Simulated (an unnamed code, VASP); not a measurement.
# Two plane-wave programs on RbBr

```xyz
2
Lattice="0.0000 3.4608 3.4608 3.4608 0.0000 3.4608 3.4608 3.4608 0.0000" Properties=species:S:1:pos:R:3 pbc="T T T"
Rb    0.0000    0.0000    0.0000
Br    3.4608    3.4608    3.4608
```

Alike in both runs: task single point; functional HSE06; k mesh 4 × 4 × 4; no spin polarisation.

```csv
,VASP,unnamed code
version,VASP 6.6.1,unnamed code
potentials or method,"VASP PAW PBE potentials, release 64 (Rb_sv, Br)",plane waves
plane-wave cutoff (eV),400,420
occupations,"gaussian, width 0.01 eV",fixed
valence electrons in the cell,16,16
```

|  | VASP | unnamed code | unnamed code less VASP |
| --- | --- | --- | --- |
| gap on the k mesh at the Fermi level (eV) | 5.44 | 5.44 | +0.001 |
| pressure (GPa) | 0.3 | 0.3 | +0.02 |

The unnamed code's warnings: stress exchange threshold loose, stress scf threshold loose.

Cost of the runs:

|  | VASP | unnamed code |
| --- | --- | --- |
| wall time | not given | 26 s |
| run on | 1 core | 4 threads |
| processor | Intel Xeon 8259CL | not recorded |
| launch command | `mpirun -np 1 vasp_std > vasp.out` | `dft run input.yaml --threads 4 --pin off --max-ram 3686MiB --backend cpu --events-out ev --progress --plain --runs-dir out` |

Each time is that of a single run on a shared host, so it is rough. A run may also have computed things that aren't shown. The unnamed code was a development build.
